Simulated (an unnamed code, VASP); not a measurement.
**Ca in VASP and in the unnamed code**

The input INCAR:

```
SYSTEM = Ca
  PREC = Accurate
  ENCUT = 500
  EDIFF = 1E-6
  ISMEAR = 0
  SIGMA = 0.05
  LREAL = .False.
  LASPH = .True.
  NELM = 120
  ALGO = Normal
  ISIF = 2
  LWAVE = .False.
  LCHARG = .False.
  GGA = PE
  NBANDS = 11
  GGA_COMPAT = .False.
```

Contents of KPOINTS:

```
regular mesh
0
Gamma
  6 6 6
  0 0 0
```

The input POSCAR:

```
Ca
1.0
    0.0000000000      2.7858365230      2.7858365230
    2.7858365230      0.0000000000      2.7858365230
    2.7858365230      2.7858365230      0.0000000000
Ca
1
Direct
    0.0000000000      0.0000000000      0.0000000000
```

Input for the unnamed code:

```yaml
crystal:
  lattice:
    - [0.0, 2.7858365207, 2.7858365207]
    - [2.7858365207, 0.0, 2.7858365207]
    - [2.7858365207, 2.7858365207, 0.0]
  atoms:
    - { symbol: Ca, position: [0.0, 0.0, 0.0] }
basis:
  ecutwfc: 420
  ecutrho_ratio: 4
kpoints:
  mp_grid: { grid: [6, 6, 6] }
hamiltonian:
  xc: pbe
scf:
  occupations: { method: gaussian, width: 0.05 }
output:
  forces: true
  stress: true
  eigenvalues: true
```

Alike in both runs: task single point; functional PBE; k mesh 6 × 6 × 6; occupations gaussian, width 0.05 eV; no spin polarisation.

|  | VASP | unnamed code |
| --- | --- | --- |
| version | VASP 6.6.1 | unnamed code |
| potentials or method | VASP PAW PBE potentials, release 64 (Ca_sv) | scalar-relativistic, plane waves, PAW |
| plane-wave cutoff (eV) | 500 | 420 |
| valence electrons in the cell | 10 | 10 |

```tsv
	VASP	unnamed code	unnamed code less VASP
gap on the k mesh at the Fermi level (eV)	none	none	-
pressure (GPa)	-0.6	-0.6	+0.01
```

A gap of «none» marks a metal or a gap that the smearing closes. With one functional, cell and mesh, what is left measures potentials, basis and numerics.
